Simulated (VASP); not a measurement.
Write the native input for VASP 6.6.1 that does the following.

```
Task                   : single point
Functional             : PBE
Potentials or basis    : VASP PAW PBE potentials, release 64 (Zn, O)
Cutoff                 : 600 eV
k mesh                 : 5 × 5 × 5
Occupations            : gaussian, width 0.2 eV
Spin                   : no spin polarisation
Dipole correction      : no
Further INCAR settings : ALGO = Normal; EDIFF = 1e-06; NBANDS = 29
```

The structure of Zn3O lies in POSCAR:

```
Zn3O
1.0
    4.1992102404      0.0000000000      0.0000000000
    0.0000000000      4.1992102404      0.0000000000
    0.0000000000      0.0000000000      4.1992102404
Zn O
3 1
Direct
    0.5000000000      0.0000000000      0.0000000000
    0.0000000000      0.5000000000      0.0000000000
    0.0000000000      0.0000000000      0.5000000000
    0.0000000000      0.0000000000      0.0000000000
```

These files were run (other wordings do the same):

INCAR

```
SYSTEM = Zn3O
PREC     = Accurate       ! precision mode
ENCUT    = 600            ! plane-wave cutoff, eV
EDIFF    = 1E-6           ! SCF threshold, eV
ISMEAR   = 0              ! smearing method
SIGMA    = 0.2            ! smearing width, eV
LREAL    = .False.        ! projectors in reciprocal space
LASPH    = .True.         ! aspherical terms in the spheres
NELM     = 120            ! most SCF steps
ALGO     = Normal         ! electronic algorithm
ISIF     = 2              ! what is computed and relaxed
LWAVE    = .False.        ! write WAVECAR
LCHARG   = .False.        ! write CHGCAR
GGA      = PE             ! functional
NBANDS   = 29             ! bands
GGA_COMPAT= .False.
```

KPOINTS

```
regular mesh
0
Gamma
  5 5 5
  0 0 0
```

Potentials or basis: VASP PAW PBE potentials, release 64 (Zn, O).

Command:

```console
$ cat potpaw_PBE.64/Zn/POTCAR potpaw_PBE.64/O/POTCAR > POTCAR
$ mpirun -np 1 vasp_std > vasp.out
```

It gave:

```
Pressure               : 0.5 GPa
Band gap on the k mesh : zero (bands 21 and 22 overlap by 1.05 eV)
```

Run time: 31 s on 1 thread of Intel Xeon 8481C (shared host), peak memory 0.2 GiB.
